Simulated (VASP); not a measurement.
# CuI (F-43m) in VASP: further runs

CuI is run at these levels: PBE; tasks: dielectric tensor, elastic constants.

All numbers are computed with VASP 6.6.1; they aren't measurements. Logs are shortened: lines on timing, memory, paths and dates and some standing lists are left out, and cuts for length are marked.

## (1) The cell of the first run

Symmetry: F-43m, No. 216, cubic system. Conventional cell: a = 6.063 Å, b = 6.063 Å, c = 6.063 Å, α = 90.00°, β = 90.00°, γ = 90.00°. Within 3.5 Å of I (site symmetry -43m) lie 4 Cu at 2.63 Å. Cu (site symmetry -43m) has 4 I at 2.63 Å within 3.5 Å.

## (2) Dielectric tensor, PBE

The input, INCAR:

```
PREC = Accurate ; ENCUT = 520
EDIFF = 1E-8 ; ISMEAR = 0
SIGMA = 0.01 ; LREAL = False
LASPH = True ; NELM = 60
ALGO = Normal ; ISIF = 2
LWAVE = False ; LCHARG = False
GGA = PE ; LEPSILON = True
```

The input, KPOINTS:

```
Automatic mesh
0
Gamma
  8 8 8
```

The input, POSCAR:

```
CuI
1.0
    0.0000000000      3.0315000000      3.0315000000
    3.0315000000      0.0000000000      3.0315000000
    3.0315000000      3.0315000000      0.0000000000
I Cu
1 1
Direct
    0.0000000000      0.0000000000      0.0000000000
    0.7500000000      0.7500000000      0.7500000000
```

Potentials or basis: VASP PAW PBE potentials, release 64 (I, Cu).

On the command line:

```
cat potpaw_PBE.64/I/POTCAR potpaw_PBE.64/Cu/POTCAR > POTCAR
mpirun -np 1 vasp_std > vasp.out
```

OUTCAR:

```text
PREC = Accurate
   ENCUT = 520
   EDIFF = 1E-8
   ISMEAR = 0
   LREAL = False
   LASPH = True
   NELM = 60
   ISIF = 2
   GGA = PE
   LEPSILON = True

 ion  position               nearest neighbor table
   1  0.000  0.000  0.000-   2 2.63   2 2.63   2 2.63   2 2.63
   2  0.750  0.750  0.750-   1 2.63   1 2.63   1 2.63   1 2.63

  LATTYP: Found a face centered cubic cell.
 ALAT       =     6.0630000000

  Lattice vectors:

 A1 = (   0.0000000000,   3.0315000000,   3.0315000000)
 A2 = (   3.0315000000,   0.0000000000,   3.0315000000)
 A3 = (   3.0315000000,   3.0315000000,   0.0000000000)

Analysis of symmetry for initial positions (statically):
=====================================================================
 Subroutine PRICEL returns:
 Original cell was already a primitive cell.

 Routine SETGRP: Setting up the symmetry group for a
 face centered cubic supercell.

 Subroutine GETGRP returns: Found 24 space group operations
 (whereof 24 operations were pure point group operations)
 out of a pool of 48 trial point group operations.

The static configuration has the point symmetry T_d .

Analysis of symmetry for dynamics (positions and initial velocities):
=====================================================================
 Subroutine PRICEL returns:
 Original cell was already a primitive cell.

 Routine SETGRP: Setting up the symmetry group for a
 face centered cubic supercell.

 Subroutine GETGRP returns: Found 24 space group operations
 (whereof 24 operations were pure point group operations)
 out of a pool of 48 trial point group operations.

The dynamic configuration has the point symmetry T_d .

 Subroutine INISYM returns: Found 24 space group operations
 (whereof 24 operations are pure point group operations),
 and found     1 'primitive' translations

----------------------------------------------------------------------------------------

                                     Primitive cell

  volume of cell :      55.7189

  direct lattice vectors                    reciprocal lattice vectors
     0.000000000  3.031500000  3.031500000    -0.164934851  0.164934851  0.164934851
     3.031500000  0.000000000  3.031500000     0.164934851 -0.164934851  0.164934851
     3.031500000  3.031500000  0.000000000     0.164934851  0.164934851 -0.164934851

  length of vectors
     4.287188414  4.287188414  4.287188414     0.285675541  0.285675541  0.285675541

  position of ions in fractional coordinates (direct lattice)
     0.000000000  0.000000000  0.000000000
     0.750000000  0.750000000  0.750000000

  ion indices of the primitive-cell ions
   primitive index   ion index
                 1           1
                 2           2

----------------------------------------------------------------------------------------

 KPOINTS: Automatic mesh

Automatic generation of k-mesh.
 Grid dimensions read from file:
 generate k-points for:    8    8    8

 Generating k-lattice:

  Cartesian coordinates                     Fractional coordinates (reciprocal lattice)
    -0.020616856  0.020616856  0.020616856     0.125000000  0.000000000  0.000000000
     0.020616856 -0.020616856  0.020616856     0.000000000  0.125000000  0.000000000
     0.020616856  0.020616856 -0.020616856     0.000000000  0.000000000  0.125000000

  Length of vectors
     0.035709443  0.035709443  0.035709443

  Shift w.r.t. Gamma in fractional coordinates (k-lattice)
     0.000000000  0.000000000  0.000000000

 Subroutine IBZKPT returns following result:
 ===========================================

 Found     29 irreducible k-points:

 Following reciprocal coordinates:
            Coordinates               Weight
  0.000000  0.000000  0.000000      1.000000
[... 75 lines left out ...]
  energy-cutoff  :      520.00
  volume of cell :       55.72
 maximum number of plane-waves:      1524
   NGX = 15   NGY = 15   NGZ = 15

--------------------------------------- Ionic step        1  -------------------------------------------

 number of electron      18.0000014 magnetization

 E-fermi :   4.5040     XC(G=0):  -8.9369

 val. band max:        4.4301046812   @ k =   0.0000   0.0000   0.0000
 cond. band min:       5.5737342563   @ k =   0.0000   0.0000   0.0000
 fundamental gap:      1.1436295751
 Fermi energy:         4.5040411735

 k-point     1 :       0.0000    0.0000    0.0000
  band No.  band energies     occupation
      1      -9.5796      2.00000
      2       0.7918      2.00000
      3       0.7918      2.00000
      4       0.7918      2.00000
      5       2.5793      2.00000
      6       2.5793      2.00000
      7       4.4301      2.00000
      8       4.4301      2.00000
      9       4.4301      2.00000
     10       5.5737      0.00000
     11       9.3021      0.00000
     12       9.3021      0.00000
     13       9.3021      0.00000
[... 354 lines left out ...]
  band No.  band energies     occupation
      1      -8.9354      2.00000
      2      -0.8907      2.00000
      3       0.2535      2.00000
      4       0.7652      2.00000
      5       2.5155      2.00000
      6       2.5906      2.00000
      7       2.7054      2.00000
      8       3.1296      2.00000
      9       3.4287      2.00000
     10       7.9224      0.00000
     11       9.1044      0.00000
     12      10.6383      0.00000
     13      11.8298      0.00000

 [... further k-points ...]

  FORCE on cell =-STRESS in cart. coord.  units (eV):
  Direction    XX          YY          ZZ          XY          YZ          ZX
  --------------------------------------------------------------------------------------
  -------------------------------------------------------------------------------------
  Total        0.1244187      0.1244187      0.1244187      0.0000000      0.0000000     -0.0000000
  in kB        3.5776145      3.5776145      3.5776145      0.0000000      0.0000000     -0.0000000
  external PRESSURE =       3.5776145 kB  Pullay stress =       0.0000000 kB

 VOLUME and BASIS-vectors are now :
 -----------------------------------------------------------------------------
  energy-cutoff  :      520.00
  volume of cell :       55.72
      direct lattice vectors                 reciprocal lattice vectors
     0.000000000  3.031500000  3.031500000    -0.164934851  0.164934851  0.164934851
     3.031500000  0.000000000  3.031500000     0.164934851 -0.164934851  0.164934851
     3.031500000  3.031500000  0.000000000     0.164934851  0.164934851 -0.164934851

 POSITION                                       TOTAL-FORCE (eV/Angst)
 -----------------------------------------------------------------------------------
      0.00000      0.00000      0.00000        -0.000000     -0.000000     -0.000000
      4.54725      4.54725      4.54725         0.000000      0.000000      0.000000
 -----------------------------------------------------------------------------------
    total drift:                               -0.000001     -0.000001     -0.000001

  FREE ENERGIE OF THE ION-ELECTRON SYSTEM (eV)
  ---------------------------------------------------
  free  energy   TOTEN  =        -5.5619806763 eV

  energy  without entropy=       -5.5619806763  energy(sigma->0) =       -5.56198068

 HEAD OF MICROSCOPIC STATIC DIELECTRIC TENSOR (INDEPENDENT PARTICLE, excluding Hartree and local field effects)
 ------------------------------------------------------
           6.884246     0.000000     0.000000
           0.000000     6.884246    -0.000000
          -0.000000     0.000000     6.884246
 ------------------------------------------------------

 Free energy of the ion-electron system (eV)
  ---------------------------------------------------
  ---------------------------------------------------
  free energy    TOTEN  =        -0.91365033 eV

  energy without entropy =       -0.91365033

------------------------ aborting loop because EDIFF is reached ----------------------------------------

--------------------------------------- Ionic step        2  -------------------------------------------

------------------------ aborting loop because EDIFF is reached ----------------------------------------

--------------------------------------- Ionic step        3  -------------------------------------------

 Free energy of the ion-electron system (eV)
  ---------------------------------------------------
  ---------------------------------------------------
  free energy    TOTEN  =        -0.91365016 eV

  energy without entropy =       -0.91365016

------------------------ aborting loop because EDIFF is reached ----------------------------------------

 PIEZOELECTRIC TENSOR FIELD DIRECTION 3  (e Angst)
 -----------------------------------------------------------------------------
    -0.00254 -1.15584  0.00000           (  0.00000  0.09665  0.00000)
    -1.15584 -0.00254  0.00000           (  0.09665  0.00000  0.00000)
     0.00000  0.00000  0.00012           (  0.00000  0.00000 -0.00001)

 PIEZOELECTRIC TENSOR FIELD DIRECTION 3  (C/m^2)
 -----------------------------------------------------------------------------
    -0.00073 -0.33236  0.00000
    -0.33236 -0.00073  0.00000
     0.00000  0.00000  0.00003

 MACROSCOPIC STATIC DIELECTRIC TENSOR (including local field effects in DFT)
 ------------------------------------------------------
           6.537979    -0.000000    -0.000000
           0.000000     6.537979     0.000000
          -0.000000     0.000000     6.537979
 ------------------------------------------------------

 PIEZOELECTRIC TENSOR (including local field effects)  for field in x, y, z        (e  Angst)
          XX          YY          ZZ          XY          YZ          ZX
  --------------------------------------------------------------------------------
  x     0.00000    -0.00000    -0.00000     0.00000    -1.19239     0.00000
  y    -0.00000     0.00000    -0.00000     0.00000     0.00000    -1.19239
  z     0.00000     0.00000     0.00000    -1.19239     0.00000     0.00000

 PIEZOELECTRIC TENSOR (including local field effects)  for field in x, y, z        (C/m^2)
          XX          YY          ZZ          XY          YZ          ZX
  --------------------------------------------------------------------------------
  x     0.00000    -0.00000    -0.00000     0.00000    -0.34287     0.00000
  y    -0.00000     0.00000    -0.00000     0.00000     0.00000    -0.34287
  z     0.00000     0.00000     0.00000    -0.34287     0.00000     0.00000

 BORN EFFECTIVE CHARGES (including local field effects) (in |e|, cummulative output)
 ---------------------------------------------------------------------------------
 ion    1
    1    -1.12363     0.00000     0.00000
    2     0.00000    -1.12363     0.00000
    3     0.00000    -0.00000    -1.12363
 ion    2
    1     1.12363    -0.00000     0.00000
    2    -0.00000     1.12363     0.00000
    3     0.00000     0.00000     1.12363
```

Run time: 3.7 min. Hardware: 1 thread of Intel Xeon Platinum 8488C (Sapphire Rapids), shared host; peak memory 0.33 GiB.

What came out:

```
Band gap on the k mesh                  : 1.14 eV
Electronic dielectric tensor (diagonal) : 6.54
Born charges (mean of the diagonal)     : I -1.12; Cu +1.12 e
```

Levels at points of the mesh, in eV from the valence-band top:
| k point | band 6 | band 7 | band 8 | band 9 | band 10 | band 11 | band 12 | band 13 |
| --- | --- | --- | --- | --- | --- | --- | --- | --- |
| (0.00, 0.00, 0.00) | -1.85 | 0.00 | 0.00 | 0.00 | 1.14 | 4.87 | 4.87 | 4.87 |
| (0.50, 0.00, 0.00) | -1.82 | -1.78 | -0.71 | -0.71 | 2.16 | 5.41 | 5.41 | 7.41 |
| (0.50, 0.50, 0.00) | -1.79 | -1.76 | -1.50 | -1.50 | 2.72 | 2.91 | 9.19 | 9.76 |

Electronic dielectric tensor:
```
6.54 0.00 0.00
0.00 6.54 0.00
0.00 0.00 6.54
```

Born effective charge tensors (e):
atom 1, I
```
-1.12  0.00  0.00
 0.00 -1.12  0.00
 0.00  0.00 -1.12
```
atom 2, Cu
```
1.12 0.00 0.00
0.00 1.12 0.00
0.00 0.00 1.12
```

Caveat: spin-orbit coupling is left out, which moves the levels of the heavy elements.

## (3) Elastic constants, PBE

The input, INCAR:

```
SYSTEM = CuI
ALGO = Normal
EDIFF = 1E-8
ENCUT = 600
GGA = PE
IBRION = 6
ISIF = 3
ISMEAR = 0
LASPH = .TRUE.
LCHARG = .FALSE.
LREAL = .FALSE.
LWAVE = .FALSE.
NBANDS = 16
NELM = 80
NFREE = 2
NSW = 1
POTIM = 0.015
PREC = Accurate
SIGMA = 0.01
```

The input, KPOINTS:

```
k-points
0
G
  6 6 6
  0 0 0
```

POSCAR is that of step 2.

Potentials or basis: VASP PAW PBE potentials, release 64 (I, Cu).

On the command line:

```
cat potpaw_PBE.64/I/POTCAR potpaw_PBE.64/Cu/POTCAR > POTCAR
mpirun -np 1 vasp_std > vasp.out
```

Wall time 13 min (1 thread of Intel Xeon Platinum 8488C (Sapphire Rapids), shared host); peak memory 0.29 GiB.

Results (log left out):

- Elastic constants C11, C12, C44: 52, 35, 22 GPa
- Voigt bulk modulus: 40 GPa
- Highest phonon frequency at Γ, LO-TO splitting left out: 126 cm⁻¹

Phonon frequencies in cm⁻¹ (negative: imaginary):
| q point | frequencies |
| --- | --- |
| (0.000, 0.000, 0.000) | 0 0 0 126 126 126 |

Elastic tensor in Voigt notation (GPa, in the Cartesian axes of the cell as first typed):
```
52 35 35  0  0  0
35 52 35  0  0  0
35 35 52  0  0  0
 0  0  0 22  0  0
 0  0  0  0 22  0
 0  0  0  0  0 22
```

Clamped-ion elastic tensor (GPa):
```
52 35 35  0  0  0
35 52 35  0  0  0
35 35 52  0  0  0
 0  0  0 34  0  0
 0  0  0  0 34  0
 0  0  0  0  0 34
```

Caveat: spin-orbit coupling is left out, which moves the levels of the heavy elements.
